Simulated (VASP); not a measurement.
Wanted: the native input for a VASP 6.6.1 run.

- Task: single point
- Functional: PBE
- Potentials or basis: VASP PAW PBE potentials, release 64 (Fe, N)
- Cutoff: 600 eV
- k mesh: 3 × 3 × 3
- Occupations: gaussian, width 0.15 eV
- Spin: collinear spin, ferromagnetic start
- Starting moments: [4.0, 4.0, 4.0, 0.0, 0.0] μB
- Dipole correction: no
- Further INCAR settings: ALGO = Normal; EDIFF = 1e-06; NBANDS = 29

The structure of Fe3N2 lies in POSCAR:

```
Fe3N2
1.0
    3.7267507944      0.0000000000      0.0000000000
    0.0000000000      3.7267507944      0.0000000000
    0.0000000000      0.0000000000      3.7267507944
Fe N
3 2
Direct
    0.0000000000      0.5000000000      0.5000000000
    0.5000000000      0.0000000000      0.5000000000
    0.5000000000      0.5000000000      0.0000000000
    0.5000000000      0.5000000000      0.5000000000
    0.0000000000      0.0000000000      0.0000000000
```

The cell was generated, and may not be a known phase.

One way to write it, as run:

INCAR

```
SYSTEM = Fe3N2
ALGO = Normal
EDIFF = 1E-6
ENCUT = 600
GGA = PE
GGA_COMPAT = .False.
ISIF = 2
ISMEAR = 0
ISPIN = 2
LASPH = .True.
LCHARG = .False.
LMAXMIX = 4
LORBIT = 11
LREAL = .False.
LWAVE = .False.
MAGMOM = 4 4 4 0 0
NBANDS = 29
NELM = 200
PREC = Accurate
SIGMA = 0.15
```

KPOINTS

```
k-points
0
Gamma
  3 3 3
  0 0 0
```

Potentials or basis: VASP PAW PBE potentials, release 64 (Fe, N).

Command:

```sh
$ cat potpaw_PBE.64/Fe/POTCAR potpaw_PBE.64/N/POTCAR > POTCAR
$ mpirun -np 1 vasp_std > vasp.out
```

It gave:

| Quantity | Value |
| --- | --- |
| Pressure | 0.8 GPa |
| Net moment | 7.42 μB per cell |
| Site moments | Fe +2.37; N -0.01, +0.18 μB |
| Valence electrons inside the program's atomic spheres | Fe 7.26; N 3.85, 3.38 |

Caveat: the k points lie up to 0.56 Å⁻¹ apart; the run started ferromagnetic, and an antiferromagnetic order may lie lower in energy.

Wall time 58 s on 1 thread of Intel Xeon 8481C (shared host), peak memory 0.18 GiB.
